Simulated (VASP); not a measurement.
Here is a VASP 6.6.1 calculation.

Contents of INCAR:

```
PREC = Accurate ; ENCUT = 520
EDIFF = 1E-7 ; ISMEAR = -1
SIGMA = 0.05 ; LREAL = Auto
LASPH = True ; NELM = 150
ALGO = Normal ; ISIF = 2
LWAVE = False ; LCHARG = True
ISPIN = 2 ; MAGMOM = 0 0 0 0 0 0 0 0 0 0 0 0 0 0 0 0 1
LORBIT = 11 ; GGA = PS
LELF = True ; LVHAR = True
NBANDS = 53
```

The input KPOINTS:

```
Automatic mesh
0
Gamma
  2 2 2
```

File POSCAR:

```
Si16O
1.0
    0.0000000000      5.4300000000      5.4300000000
    5.4300000000      0.0000000000      5.4300000000
    5.4300000000      5.4300000000      0.0000000000
Si O
16 1
Direct
   -0.0310773481      0.0567495396     -0.0575782689
    0.1382504604      0.1270349908      0.0967587477
    0.0928637201     -0.0231952118      0.4771362799
    0.1847053407      0.1694935543      0.5616850829
   -0.0278453039      0.4812707182     -0.0335727440
    0.0245856354      0.6623388582      0.0927255985
    0.0293093923      0.5366942910      0.4281307551
    0.1526151013      0.6247329650      0.5768139963
    0.5291804788      0.0323112339     -0.0434346225
    0.5574401473      0.1402762431      0.1560773481
    0.5355893186     -0.0211878453      0.5145395948
    0.7410128913      0.0768324125      0.5845119705
    0.3900276243      0.5505801105      0.0072836096
    0.5791988950      0.6452946593      0.0957550645
    0.5882965009      0.4421270718      0.4461786372
    0.6189226519      0.6136003683      0.6084254144
    0.3524861878      0.3973664825      0.6089318600
```

Potentials or basis: VASP PAW PBE potentials, release 64 (Si, O).

Command:

```console
$ cat potpaw_PBE.64/Si/POTCAR potpaw_PBE.64/O/POTCAR > POTCAR
$ mpirun -np 1 vasp_std > vasp.out
```

Predict the band gap on the k mesh.

0.28 eV.

Predict the net moment.

0.00 μB per cell.

Forces in eV/Å, atoms in the order of the input:
```
Si   0.522  0.740 -0.693
Si  -1.299  0.501 -0.521
Si  -1.055 -0.067  1.752
Si   0.774  0.050 -1.525
Si   0.980 -1.648  0.244
Si   0.335 -0.648  1.746
Si   0.950 -1.067 -1.719
Si   1.226  0.173 -1.486
Si  -1.394 -0.711 -1.951
Si   0.607  0.316  2.644
Si  -0.666  0.434  0.490
Si   0.864 -0.608 -1.223
Si  -1.968  0.979  0.392
Si  -0.059  0.220  0.727
Si   0.222  0.024  0.466
Si   0.094  0.993  0.032
O   -0.134  0.319  0.624
```

Caveat: the k points lie up to 0.50 Å⁻¹ apart; the atoms stand as in a frame of molecular dynamics; the PAW data sets were made with another functional, which shifts forces and pressure a little.

Run time: the PBEsol single point behind this (17 atoms in its input) took 5.3 min of wall time on one MPI rank of Intel Xeon 6975P-C (Granite Rapids). The host was shared with other jobs, which can slow a run.
